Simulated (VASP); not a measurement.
Write the native input for VASP 6.6.1 that does the following.

```
Task                   : single point
Functional             : PBE
Potentials or basis    : VASP PAW PBE potentials, release 64 (Ga_d, Te, S)
Cutoff                 : 500 eV
k mesh                 : 12 × 12 × 2
Occupations            : gaussian, width 0.02 eV
Spin                   : no spin polarisation
Dipole correction      : no
Further INCAR settings : ALGO = Normal; EDIFF = 1e-06; NBANDS = 41
```

The structure of Ga2TeS5 lies in POSCAR:

```
Ga2TeS5
1.0
    3.7055085005      0.0000000000      0.0000000000
   -1.8527542503      3.2090644954      0.0000000000
    0.0000000000      0.0000000000     15.8581575848
Ga Te S
2 1 5
Direct
    0.3333333333      0.6666666667      0.3079953634
    0.6666666667      0.3333333333      0.0720596525
    0.3333333333      0.6666666667      0.6880924045
    0.6666666667      0.3333333333      0.3716743638
    0.3333333333      0.6666666667      0.1675486191
    0.0000000000      0.0000000000      0.0011490184
    0.0000000000      0.0000000000      0.5870818394
    0.6666666667      0.3333333333      0.7883987389
```

One way to write it, as run:

INCAR

```
SYSTEM = Ga2TeS5
PREC     = Accurate       ! precision mode
ENCUT    = 500            ! plane-wave cutoff, eV
EDIFF    = 1E-6           ! SCF threshold, eV
ISMEAR   = 0              ! smearing method
SIGMA    = 0.02           ! smearing width, eV
LREAL    = .False.        ! projectors in reciprocal space
LASPH    = .True.         ! aspherical terms in the spheres
NELM     = 120            ! most SCF steps
ALGO     = Normal         ! electronic algorithm
ISIF     = 2              ! what is computed and relaxed
LWAVE    = .False.        ! write WAVECAR
LCHARG   = .True.         ! write CHGCAR
GGA      = PE             ! functional
LELF     = .True.         ! ELF
LVHAR    = .True.       
NBANDS   = 41             ! bands
GGA_COMPAT= .False.
```

KPOINTS

```
regular mesh
0
Gamma
  12 12 2
  0 0 0
```

Potentials or basis: VASP PAW PBE potentials, release 64 (Ga_d, Te, S).

Command:

```console
$ cat potpaw_PBE.64/Ga_d/POTCAR potpaw_PBE.64/Te/POTCAR potpaw_PBE.64/S/POTCAR > POTCAR
$ mpirun -np 1 vasp_std > vasp.out
```

Results of the run:

| Property | Result |
| --- | --- |
| Pressure | 0.4 GPa |
| Largest force | 0.028 eV/Å |
| Band gap on the k mesh | 0.75 eV (least direct gap 1.22 eV) |

Caveat: spin-orbit coupling is left out, which moves the levels of the heavy elements; this functional lacks dispersion, which binds layers or chains, so the pressure and a relaxed spacing across them are unreliable.

Run time: 9.2 min on 1 thread of Oxide Virtual Turin-like Processor (shared host), peak memory 0.4 GiB.
